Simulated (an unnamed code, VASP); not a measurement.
# Ta2NbO2 in VASP and in the unnamed code

```
Ta Nb O
1.0
     5.17479    0.00000    0.00000
     0.00000    5.17479    0.00000
     0.00000    0.00000    3.90757
Ta Nb O
2 1 2
Cartesian
  0.0000 2.5874 0.0000
  2.5874 0.0000 0.0000
  2.5874 2.5874 0.0000
  0.0000 2.5874 1.9538
  2.5874 0.0000 1.9538
```

Alike in both runs: functional PBE; k mesh 8 × 8 × 10; occupations gaussian, width 0.1 eV; no spin polarisation.

The unnamed code relaxed the structure, and its values are those at the end. VASP's run is a single point on that final structure, the one shown.

```csv
,VASP,unnamed code
version,VASP 6.6.1,unnamed code
potentials or method,"VASP PAW PBE potentials, release 64 (Ta_sv_GW, Nb_sv, O)","scalar-relativistic, plane waves, PAW"
plane-wave cutoff (eV),700,420
valence electrons in the cell,51,51
```

```csv
,VASP,unnamed code,unnamed code less VASP
gap on the k mesh at the Fermi level (eV),none,none,-
pressure (GPa),-0.1,0.0,+0.12
```

A gap of «none» marks a metal or a gap that the smearing closes.

Neither program's run includes spin-orbit coupling.

How long it took:

- unnamed code: 62 s of wall time on 1 thread of an Intel Xeon Platinum 8223CL (Skylake/Cascade Lake), started by `dft run input.yaml --threads 1 --pin off --max-ram 2560MiB --backend cpu --events-out ev --progress --plain --runs-dir out`.

Each run was timed once on a host shared with other jobs, which can slow it. The unnamed code's time covers its whole relaxation, of 4 steps. The unnamed code was a development build.
